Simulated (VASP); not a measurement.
# InAs in VASP: single point with PBE+D3(BJ)

Aim: the single point of InAs with PBE+D3(BJ).

Program: VASP 6.6.1. These are calculated values, not measurements. Logs are shortened: lines on timing, memory, paths and dates and some standing lists are left out, and cuts for length are marked.

### Step 1. The cell of the first run

The cell holds a slab with vacuum, 4 atoms: a = 4.335 Å, b = 4.335 Å, c = 18.839 Å, α = 90.00°, β = 90.00°, γ = 120.00°.

### Step 2. Single point, PBE+D3(BJ)

INCAR

```
SYSTEM = InAs
  ALGO = Normal
  DIPOL = 0.5 0.5 0.358
  EDIFF = 1E-6
  ENCUT = 400
  GGA = PE
  GGA_COMPAT = .False.
  IDIPOL = 3
  ISIF = 2
  ISMEAR = 0
  IVDW = 12
  LASPH = .True.
  LCHARG = .False.
  LDIPOL = .True.
  LREAL = .False.
  LWAVE = .False.
  NBANDS = 26
  NELM = 120
  NELMDL = -8
  PREC = Accurate
  SIGMA = 0.05
```

KPOINTS

```
k-points
0
Gamma
  6 6 1
  0 0 0
```

POSCAR

```
InAs
1.0
    4.3353545871      0.0000000000      0.0000000000
   -2.1676772936      3.7545272069      0.0000000000
    0.0000000000      0.0000000000     18.8390631830
In As
2 2
Direct
    0.3333333333      0.6666666666      0.2776079509
    0.0000000000      1.5000000000      0.4767274620
    0.6666666667      0.3333333333      0.2388653807
    0.3333333333      1.1666666666      0.4373279025
```

Potentials or basis: VASP PAW PBE potentials, release 64 (In_d, As).

On the command line:

```console
cat potpaw_PBE.64/In_d/POTCAR potpaw_PBE.64/As/POTCAR > POTCAR
mpirun -np 1 vasp_std > vasp.out
```

OUTCAR:

```text
SYSTEM = InAs
   EDIFF = 1E-6
   ENCUT = 400
   GGA = PE
   ISIF = 2
   ISMEAR = 0
   IVDW = 12
   LASPH = .True.
   LREAL = .False.
   NELM = 120
   NELMDL = -8
   PREC = Accurate
 IVDW          = 12

 ion  position               nearest neighbor table
   1  0.333  0.667  0.278-   3 2.61   3 2.61   3 2.61   2 3.95
   2  0.000  0.500  0.477-   4 2.61   4 2.61   4 2.61   1 3.95
   3  0.667  0.333  0.239-   1 2.61   1 2.61   1 2.61
   4  0.333  0.167  0.437-   2 2.61   2 2.61   2 2.61

  LATTYP: Found a hexagonal cell.
 ALAT       =     4.3353545871
 C/A-ratio  =     4.3454492140

  Lattice vectors:

 A1 = (   4.3353545871,   0.0000000000,   0.0000000000)
 A2 = (  -2.1676772936,   3.7545272069,   0.0000000000)
 A3 = (   0.0000000000,   0.0000000000,  18.8390631830)

Analysis of symmetry for initial positions (statically):
=====================================================================
 Subroutine PRICEL returns:
 Original cell was already a primitive cell.

 Routine SETGRP: Setting up the symmetry group for a
 hexagonal supercell.

 Subroutine GETGRP returns: Found  2 space group operations
 (whereof  2 operations were pure point group operations)
 out of a pool of 24 trial point group operations.

The static configuration has the point symmetry C_1h.

Analysis of symmetry for dynamics (positions and initial velocities):
=====================================================================
 Subroutine PRICEL returns:
 Original cell was already a primitive cell.

 Routine SETGRP: Setting up the symmetry group for a
 hexagonal supercell.

 Subroutine GETGRP returns: Found  2 space group operations
 (whereof  2 operations were pure point group operations)
 out of a pool of 24 trial point group operations.

The dynamic configuration has the point symmetry C_1h.

 Subroutine INISYM returns: Found  2 space group operations
 (whereof  2 operations are pure point group operations),
 and found     1 'primitive' translations

----------------------------------------------------------------------------------------

                                     Primitive cell

  volume of cell :     306.6473

  direct lattice vectors                    reciprocal lattice vectors
     4.335354587  0.000000000  0.000000000     0.230661640  0.133172560  0.000000000
    -2.167677294  3.754527207  0.000000000     0.000000000  0.266345120  0.000000000
     0.000000000  0.000000000 18.839063183     0.000000000  0.000000000  0.053081196

  length of vectors
     4.335354587  4.335354587 18.839063183     0.266345120  0.266345120  0.053081196

  position of ions in fractional coordinates (direct lattice)
     0.333333333  0.666666667  0.277607951
     0.000000000  0.500000000  0.476727462
     0.666666667  0.333333333  0.238865381
     0.333333333  0.166666667  0.437327903

  ion indices of the primitive-cell ions
   primitive index   ion index
                 1           1
                 2           2
                 3           3
                 4           4

----------------------------------------------------------------------------------------

 KPOINTS: k-points

Automatic generation of k-mesh.
 Grid dimensions read from file:
 generate k-points for:    6    6    1

 Generating k-lattice:

  Cartesian coordinates                     Fractional coordinates (reciprocal lattice)
     0.038443607  0.022195427  0.000000000     0.166666667  0.000000000  0.000000000
     0.000000000  0.044390853  0.000000000     0.000000000  0.166666667  0.000000000
     0.000000000  0.000000000  0.053081196     0.000000000  0.000000000  1.000000000

  Length of vectors
     0.044390853  0.044390853  0.053081196

  Shift w.r.t. Gamma in fractional coordinates (k-lattice)
     0.000000000  0.000000000  0.000000000

 Subroutine IBZKPT returns following result:
 ===========================================

 Found     13 irreducible k-points:

 Following reciprocal coordinates:
            Coordinates               Weight
  0.000000  0.000000  0.000000      1.000000
  0.166667  0.000000  0.000000      2.000000
  0.000000  0.166667  0.000000      4.000000
  0.333333  0.000000  0.000000      2.000000
  0.000000  0.333333  0.000000      4.000000
  0.500000  0.000000  0.000000      1.000000
  0.000000  0.500000  0.000000      2.000000
  0.166667  0.166667  0.000000      4.000000
 -0.166667  0.333333  0.000000      2.000000
  0.333333  0.166667  0.000000      4.000000
 -0.166667  0.500000  0.000000      4.000000
  0.500000  0.333333  0.000000      4.000000
  0.333333  0.333333  0.000000      2.000000
   k-points           NKPTS =     13   k-points in BZ     NKDIM =     13   number of bands    NBANDS=     26
   number of dos      NEDOS =    301   number of ions     NIONS =      4
   total plane-waves  NPLWV =  98784
   dimension x,y,z NGX =    28 NGY =   28 NGZ =  126
   dimension x,y,z NGXF=    56 NGYF=   56 NGZF=  252
   ions per type =               2   2
   NGX,Y,Z   is equivalent  to a cutoff of  10.74, 10.74, 11.12 a.u.
   NGXF,Y,Z  is equivalent  to a cutoff of  21.47, 21.47, 22.24 a.u.
 SYSTEM =  InAs
   PREC   = accura    normal or accurate (medium, high low for compatibility)
   ISTART =      0    job   : 0-new  1-cont  2-samecut
   ICHARG =      2    charge: 1-file 2-atom 10-const
   ISPIN  =      1    spin polarized calculation?
   LNONCOLLINEAR =      F non collinear calculations
   LSORBIT =      F    spin-orbit coupling
   LASPH  =      T    aspherical Exc in radial PAW
   ENCUT  =  400.0 eV  29.40 Ry    5.42 a.u.   7.07  7.07 30.72*2*pi/ulx,y,z
   NELM   =    120;   NELMIN=  2; NELMDL= -8     # of ELM steps
   EDIFF  = 0.1E-05   stopping-criterion for ELM
   LREAL  =      F    real-space projection
   EDIFFG = 0.1E-04   stopping-criterion for IOM
   NSW    =      0    number of steps for IOM
   IBRION =     -1    ionic relax: 0-MD 1-quasi-New 2-CG
   NFREE  =      0    steps in history (QN), initial steepest desc. (CG)
   ISIF   =      2    stress and relaxation
   ISYM   =      2    0-nonsym 1-usesym 2-fastsym
   POTIM  = 0.5000    time-step for ionic-motion
   TEBEG  =    0.0;   TEEND  =   0.0 temperature during run
   PSTRESS=    0.0 pullay stress
   NELECT =      36.0000    total number of electrons
   NUPDOWN=      -1.0000    fix difference up-down
   EMIN   =  10.00;   EMAX   =-10.00  energy-range for DOS
   EFERMI =   0.00;   METHOD = LEGACY
   ISMEAR =     0;   SIGMA  =   0.05  broadening in eV -4-tet -1-fermi 0-gaus
   EFERMI_NEDOS =   21; number of points for ismear=-14 and -15
   IALGO  =     38    algorithm
   IMIX   =      4    mixing-type and parameters
     AMIX     =   0.40;   BMIX     =  1.00
     AMIX_MAG =   1.60;   BMIX_MAG =  1.00
  volume/ion in A,a.u.               =      76.66       517.34
  Fermi-wavevector in a.u.,A,eV,Ry     =   0.801609  1.514821  8.742791  0.642577
  Thomas-Fermi vector in A             =   1.909129
   LORBIT       =      0    0 simple, 1 ext, 2 COOP (PROOUT), +10 PAW based schemes
   GGA     = PE    functional components
   LHFCALC =     F    Hartree Fock is set to
   AEXX    =    0.0000 exact exchange contribution
   IVDW    =    12    specifies the selected vdW correction
   LEPSILON=     F    determine dielectric tensor
   LRPA    =     F    only Hartree local field effects (RPA)
 non-spin polarized calculation
 Gauss-broadening in eV      SIGMA  =   0.05
  energy-cutoff  :      400.00
  volume of cell :      306.65
 maximum number of plane-waves:      5613
   NGX = 15   NGY = 15   NGZ = 61

 number of electron      36.0000009 magnetization

 dipolmoment           0.000000      0.000000     -0.140028 electrons x Angstroem

 Free energy of the ion-electron system (eV)
  ---------------------------------------------------
  ext. energy  EPLUGINS =         0.00000000
  ---------------------------------------------------
  free energy    TOTEN  =       -13.79463543 eV

  energy without entropy =      -13.79463543  energy(sigma->0) =      -13.79463543

 E-fermi :  -1.1928     XC(G=0):  -4.0750

 val. band max:       -1.3970550487   @ k =   0.0000   0.0000   0.0000
 cond. band min:      -0.9852242375   @ k =   0.0000   0.5000   0.0000
 fundamental gap:      0.4118308111
 Fermi energy:        -1.1927719505

 k-point     1 :       0.0000    0.0000    0.0000
  band No.  band energies     occupation
      1     -16.1131      2.00000
      2     -16.0189      2.00000
      3     -16.0129      2.00000
      4     -15.9342      2.00000
      5     -15.9247      2.00000
      6     -15.5291      2.00000
[... 18 lines left out ...]
     25       3.2586      0.00000
     26       3.4892      0.00000

 k-point     2 :       0.1667    0.0000    0.0000
  band No.  band energies     occupation
      1     -16.1106      2.00000
      2     -16.0233      2.00000
      3     -16.0145      2.00000
      4     -15.9379      2.00000
      5     -15.9165      2.00000
      6     -15.5263      2.00000
[... 18 lines left out ...]
     25       3.5320      0.00000
     26       3.6509      0.00000

 k-point     3 :       0.0000    0.1667    0.0000
  band No.  band energies     occupation
      1     -16.1127      2.00000
      2     -16.0258      2.00000
      3     -16.0103      2.00000
      4     -15.9327      2.00000
      5     -15.9212      2.00000
      6     -15.5257      2.00000
[... 253 lines left out ...]
 k-point    12 :       0.5000    0.3333    0.0000
  band No.  band energies     occupation
      1     -16.1282      2.00000
      2     -16.0258      2.00000
      3     -16.0091      2.00000
      4     -15.9401      2.00000
      5     -15.8953      2.00000
      6     -15.5330      2.00000
[... 18 lines left out ...]
     25       4.6486      0.00000
     26       4.9174      0.00000

 k-point    13 :       0.3333    0.3333    0.0000
  band No.  band energies     occupation
      1     -16.1258      2.00000
      2     -16.0258      2.00000
      3     -16.0112      2.00000
      4     -15.9379      2.00000
      5     -15.8977      2.00000
      6     -15.5302      2.00000
[... 18 lines left out ...]
     25       4.4275      0.00000
     26       5.1982      0.00000

------------------------ aborting loop because EDIFF is reached ----------------------------------------

 vacuum level on the upper side and lower side of the slab       (xc-potential included)        -0.762         0.738

 Edisp (eV)   -0.81783

 E8    (eV) :    -0.3941

  FORCE on cell =-STRESS in cart. coord.  units (eV):
  Direction    XX          YY          ZZ          XY          YZ          ZX
  --------------------------------------------------------------------------------------
  -------------------------------------------------------------------------------------
  Total      -0.17081    -0.43393    -0.03710     0.22787    -0.27998    -0.48495
  in kB      -0.89245    -2.26719    -0.19382     1.19056    -1.46287    -2.53376
  external pressure =       -1.12 kB  Pullay stress =        0.00 kB

 VOLUME and BASIS-vectors are now :
 -----------------------------------------------------------------------------
  energy-cutoff  :      400.00
  volume of cell :      306.65
      direct lattice vectors                 reciprocal lattice vectors
     4.335354587  0.000000000  0.000000000     0.230661640  0.133172560  0.000000000
    -2.167677294  3.754527207  0.000000000     0.000000000  0.266345120  0.000000000
     0.000000000  0.000000000 18.839063183     0.000000000  0.000000000  0.053081196

 POSITION                                       TOTAL-FORCE (eV/Angst)
 -----------------------------------------------------------------------------------
     -0.00000      2.50302      5.22987        -0.039695     -0.022918      0.002788
     -1.08384      1.87726      8.98110         0.016144      0.009321      0.006001
      2.16768      1.25151      4.50000         0.164921      0.095217     -0.002147
      1.08384      0.62575      8.23885        -0.141370     -0.081620     -0.006643
 -----------------------------------------------------------------------------------
    total drift:                                0.000141      0.000081      0.000094

  FREE ENERGIE OF THE ION-ELECTRON SYSTEM (eV)
  ---------------------------------------------------
  free  energy   TOTEN  =       -14.6124618120 eV

  energy  without entropy=      -14.6124618119  energy(sigma->0) =      -14.61246181

 vacuum level on the upper side and lower side of the slab         2.487         4.046
```

Run time: 2.2 min. Hardware: 1 thread of Intel Xeon 8481C, shared host; peak memory 0.34 GiB.

What came out:

```
Free energy                : -14.6125 eV
Largest force              : 0.190 eV/Å
Band gap on the k mesh     : 0.41 eV (least direct gap 0.48 eV)
Dispersion energy per atom : -0.204 eV
```

Forces on the atoms (eV/Å):
```
In  -0.040 -0.023  0.003
In   0.016  0.009  0.006
As   0.165  0.095 -0.002
As  -0.141 -0.082 -0.007
```

Caveat: semilocal functionals underestimate gaps, and a narrow one can read as zero; spin-orbit coupling is left out, which moves the levels of the heavy elements.
